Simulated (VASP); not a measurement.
Input of a VASP 6.6.1 run:

Contents of INCAR:

```
SYSTEM = Mg7Cr16O32
PREC     = Accurate       ! precision mode
ENCUT    = 520            ! plane-wave cutoff, eV
EDIFF    = 1E-6           ! SCF threshold, eV
ISMEAR   = 0              ! smearing method
SIGMA    = 0.02           ! smearing width, eV
LREAL    = Auto         
LASPH    = .True.         ! aspherical terms in the spheres
NELM     = 200            ! most SCF steps
ALGO     = Normal         ! electronic algorithm
ISIF     = 2              ! what is computed and relaxed
LWAVE    = .False.        ! write WAVECAR
LCHARG   = .True.         ! write CHGCAR
ISPIN    = 2              ! spin polarisation
MAGMOM   = 0 0 0 0 0 0 0 3 3 3 3 -3 -3 -3 -3 3 3 3 3 -3 -3 -3 -3 0 0 0 0 0 0 0 0 0 0 0 0 0 0 0 0 0 0 0 0 0 0 0 0 0 0 0 0 0 0 0 0 ! initial moments
LORBIT   = 11             ! projections on sites
LMAXMIX  = 4              ! l up to which the mixer works
LDAU     = .True.         ! DFT+U
LDAUTYPE = 2            
LDAUL    = -1 2 -1        ! shell
LDAUU    = 0 3.7 0        ! U, eV
LDAUJ    = 0 0 0        
LDAUPRINT= 1            
GGA      = PE             ! functional
LELF     = .True.         ! ELF
LVHAR    = .True.       
NBANDS   = 236            ! bands
NELECT   = 400.0        
GGA_COMPAT= .False.
```

File KPOINTS:

```
Automatic mesh
0
Gamma
  1 1 1
  0 0 0
```

Contents of POSCAR:

```
Mg7Cr16O32
1.0
    8.5106352000      0.0000000000      0.0000000000
    0.0000000000      8.5106352000      0.0000000000
    0.0000000000      0.0000000000      8.5106352000
Mg Cr O
7 16 32
Direct
    0.4949567457      0.4949567457      0.0052498477
    0.4949567449      0.0050432551      0.4947501504
    0.0050432551      0.4949567449      0.4947501504
    0.0050432543      0.0050432543      0.0052498477
    0.7500000000      0.7500000000      0.2499999993
    0.7500000000      0.2500000000      0.7500000011
    0.2500000000      0.7500000000      0.7500000011
    0.6253184292      0.6253184292      0.6252634192
    0.1245926277      0.1245926277      0.6233663976
    0.1244972913      0.6231783345      0.1244497175
    0.6231783345      0.1244972913      0.1244497175
    0.6231783355      0.3755027076      0.3755502841
    0.1244972924      0.8768216645      0.3755502841
    0.1245926267      0.3754073733      0.8766336051
    0.6253184294      0.8746815706      0.8747365770
    0.3754073723      0.3754073723      0.6233663976
    0.8746815708      0.8746815708      0.6252634192
    0.8768216655      0.3755027087      0.1244497175
    0.3755027087      0.8768216655      0.1244497175
    0.3755027076      0.6231783355      0.3755502841
    0.8768216645      0.1244972924      0.3755502841
    0.8746815706      0.6253184294      0.8747365770
    0.3754073733      0.1245926267      0.8766336051
    0.8644962322      0.8644962322      0.8652458222
    0.3628507312      0.3628507312      0.8649826093
    0.3628617808      0.8642069317      0.3635417814
    0.8642069317      0.3628617808      0.3635417814
    0.3878872835      0.6155657217      0.6165368394
    0.8844342783      0.1121127165      0.6165368394
    0.8839861609      0.6160138391      0.1126898191
    0.3956784943      0.1043215057      0.1051793322
    0.6355037678      0.6355037678      0.8652458222
    0.1371492688      0.1371492688      0.8649826093
    0.1371382192      0.6357930683      0.3635417814
    0.6357930683      0.1371382192      0.3635417814
    0.6155657217      0.3878872835      0.6165368394
    0.1121127165      0.8844342783      0.6165368394
    0.1043215057      0.3956784943      0.1051793322
    0.6160138391      0.8839861609      0.1126898191
    0.8644962312      0.6355037688      0.6347541741
    0.3628507309      0.1371492691      0.6350173911
    0.3628617821      0.6357930688      0.1364582208
    0.8642069312      0.1371382179      0.1364582208
    0.3956784904      0.3956784904      0.3948206658
    0.8839861621      0.8839861621      0.3873101761
    0.8844342773      0.3878872831      0.8834631630
    0.3878872831      0.8844342773      0.8834631630
    0.6355037688      0.8644962312      0.6347541741
    0.1371492691      0.3628507309      0.6350173911
    0.1371382179      0.8642069312      0.1364582208
    0.6357930688      0.3628617821      0.1364582208
    0.6160138379      0.6160138379      0.3873101761
    0.1043215096      0.1043215096      0.3948206658
    0.1121127169      0.6155657227      0.8834631630
    0.6155657227      0.1121127169      0.8834631630
```

Potentials or basis: VASP PAW PBE potentials, release 64 (Mg, Cr_pv, O).

Run with:

```bash
$ cat potpaw_PBE.64/Mg/POTCAR potpaw_PBE.64/Cr_pv/POTCAR potpaw_PBE.64/O/POTCAR > POTCAR
$ mpirun -np 1 vasp_gam > vasp.out
```

Question: What does it give for the net moment?

Answer: 0.00 μB per cell.

Question: What does it give for the site moments?

Answer: Mg -0.00, +0.00 (each value once); Cr +2.93, +2.92, -2.92, -2.93 (each value once); O +0.01, -0.01 (each value once) μB.

Question: What does it give for the largest force?

Answer: 0.257 eV/Å.

Eigenvalues of the final occupation matrices:
| site | spin | trace | eigenvalues |
| --- | --- | --- | --- |
| site 8 d | 1 | 3.44 | 0.29 0.30 0.95 0.95 0.95 |
| site 8 d | 2 | 0.56 | 0.05 0.05 0.05 0.21 0.21 |
| site 9 d | 1 | 3.44 | 0.27 0.32 0.95 0.95 0.95 |
| site 9 d | 2 | 0.57 | 0.04 0.05 0.05 0.20 0.22 |
| site 10 d | 1 | 3.45 | 0.28 0.32 0.95 0.95 0.95 |
| site 10 d | 2 | 0.57 | 0.04 0.05 0.06 0.19 0.23 |
| site 11 d | 1 | 3.45 | 0.28 0.32 0.95 0.95 0.95 |
| site 11 d | 2 | 0.57 | 0.04 0.05 0.06 0.19 0.23 |
| site 12 d | 1 | 0.57 | 0.04 0.05 0.06 0.19 0.23 |
| site 12 d | 2 | 3.45 | 0.28 0.32 0.95 0.95 0.95 |
| site 13 d | 1 | 0.57 | 0.04 0.05 0.06 0.19 0.23 |
| site 13 d | 2 | 3.45 | 0.28 0.32 0.95 0.95 0.95 |

Caveat: the k points lie up to 0.74 Å⁻¹ apart; the cell carries a net charge on a neutralising background, which shifts energy and pressure; the cell is charged against a uniform background, so pressure and absolute levels hang on convention. The state reached can hang on the start; a lower one may exist.

The PBE+U single point behind this (55 atoms in its input) needed 23 min (wall time) on one MPI rank of Intel Xeon 8259CL. The host was shared with other jobs.
